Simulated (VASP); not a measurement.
A run of VASP 6.6.1:

Contents of INCAR:

```
SYSTEM = Be
ALGO = Normal ; EDIFF = 1E-6
ENCUT = 600 ; GGA = PS
GGA_COMPAT = .FALSE. ; ISIF = 2
ISMEAR = 0 ; LASPH = .TRUE.
LCHARG = .FALSE. ; LREAL = .FALSE.
LWAVE = .FALSE. ; NBANDS = 12
NELM = 120 ; PREC = Accurate
SIGMA = 0.1
```

The input KPOINTS:

```
k-points
0
G
  6 6 6
  0 0 0
```

The input POSCAR:

```
Be
1.0
   -2.8600493355      2.8600493355      2.4255833456
    2.8600493355     -2.8600493355      2.4255833456
    2.8600493355      2.8600493355     -2.4255833456
Be
4
Direct
    0.8395374576      0.6604625424      0.5000000000
    0.1604625424      0.3395374576      0.5000000000
    0.3395374576      0.8395374576      0.1790749152
    0.6604625424      0.1604625424      0.8209250848
```

Potentials or basis: VASP PAW PBE potentials, release 64 (Be).

Command:

```console
$ cat potpaw_PBE.64/Be/POTCAR > POTCAR
$ mpirun -np 1 vasp_std > vasp.out
```

Hardware: 1 thread of Intel(R) Xeon(R) Processor (Emerald Rapids), on a shared host.

**Question.** Estimate the wall time of this run.

**Answer.** Wall time 28 s on 1 thread of Intel(R) Xeon(R) Processor (Emerald Rapids), on a shared host, peak memory 0.23 GiB. Counts: scf iterations 11, k points 30.
